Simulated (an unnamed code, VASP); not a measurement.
Two plane-wave programs on InSb

INCAR

```
SYSTEM = InSb
PREC     = Accurate       ! precision mode
ENCUT    = 520            ! plane-wave cutoff, eV
EDIFF    = 1E-6           ! SCF threshold, eV
ISMEAR   = 0              ! smearing method
SIGMA    = 0.15           ! smearing width, eV
LREAL    = .FALSE.        ! projectors in reciprocal space
LASPH    = .TRUE.         ! aspherical terms in the spheres
NELM     = 100            ! most SCF steps
ALGO     = Normal         ! electronic algorithm
ISIF     = 2              ! what is computed and relaxed
LWAVE    = .FALSE.        ! write WAVECAR
LCHARG   = .FALSE.        ! write CHGCAR
GGA      = PE             ! functional
NBANDS   = 16             ! bands
```

The input KPOINTS:

```
regular mesh
0
G
  12 12 12
  0 0 0
```

Contents of POSCAR:

```
InSb
1.0
    0.0000000000      3.1095360000      3.2391000000
    3.1095360000      0.0000000000      3.2391000000
    3.1095360000      3.1095360000      0.0000000000
In Sb
1 1
Direct
    0.0000000000      0.0000000000      0.0000000000
    0.7500000000      0.7500000000      0.7500000000
```

Input for the unnamed code:

```yaml
crystal:
  lattice:
    - [0.0, 3.109536, 3.2391]
    - [3.109536, 0.0, 3.2391]
    - [3.109536, 3.109536, 0.0]
  atoms:
    - { symbol: In, position: [0.0, 0.0, 0.0] }
    - { symbol: Sb, position: [0.75, 0.75, 0.75] }
basis:
  ecutwfc: 420
kpoints:
  mp_grid: { grid: [12, 12, 12] }
hamiltonian:
  xc: pbe
scf:
  occupations: { method: gaussian, width: 0.15 }
output:
  forces: true
  stress: true
  eigenvalues: true
  write_density: true
  write_potential: true
  elf: true
  volumetric_format: npy
```

Change from the starting cell: strain -0.040 along x and y, +0.000 along z, atoms carried along.

Alike in both runs: task single point; functional PBE; k mesh 12 × 12 × 12; occupations gaussian, width 0.15 eV; no spin polarisation.

|  | VASP | unnamed code |
| --- | --- | --- |
| version | VASP 6.6.1 | unnamed code |
| potentials or method | VASP PAW PBE potentials, release 64 (In_d, Sb) | scalar-relativistic, plane waves, PAW |
| plane-wave cutoff (eV) | 520 | 420 |
| valence electrons in the cell | 18 | 28 |

VASP gave:

| Item | Value |
| --- | --- |
| gap on the k mesh at the Fermi level (eV) | 0.21 |
| least direct gap on the mesh (eV) | 0.21 |
| pressure (GPa) | 8.1 |
| traceless stress, the component that is largest in VASP (GPa) | -0.71 |

Problem. What did the unnamed code give for the same quantities?

Solution. gap on the k mesh at the Fermi level (eV): 0.20; least direct gap on the mesh (eV): 0.20; pressure (GPa): 8.1; traceless stress, the component that is largest in VASP (GPa): -0.71.

With one functional, cell and mesh, what is left measures potentials, basis and numerics. VASP's potentials hold 18 valence electrons a cell and the unnamed code's 28, so a difference there can come from the potentials and not from the codes.

Neither program's run includes spin-orbit coupling.

Run times:

|  | unnamed code | VASP |
| --- | --- | --- |
| wall time | 17 s | not given |
| run on | 1 thread | 1 core |
| processor | Intel Xeon Platinum 8488C (Sapphire Rapids) | Intel Xeon Platinum 8259CL (Skylake/Cascade Lake) |
| launch command | `dft run input.yaml --threads 1 --pin off --max-ram 2560MiB --backend cpu --events-out ev --progress --plain --runs-dir out` | `mpirun -np 1 vasp_std > vasp.out` |

Each run was timed once on a shared host, so it is rough. A time includes anything else that the run computed. The unnamed code was a development build.
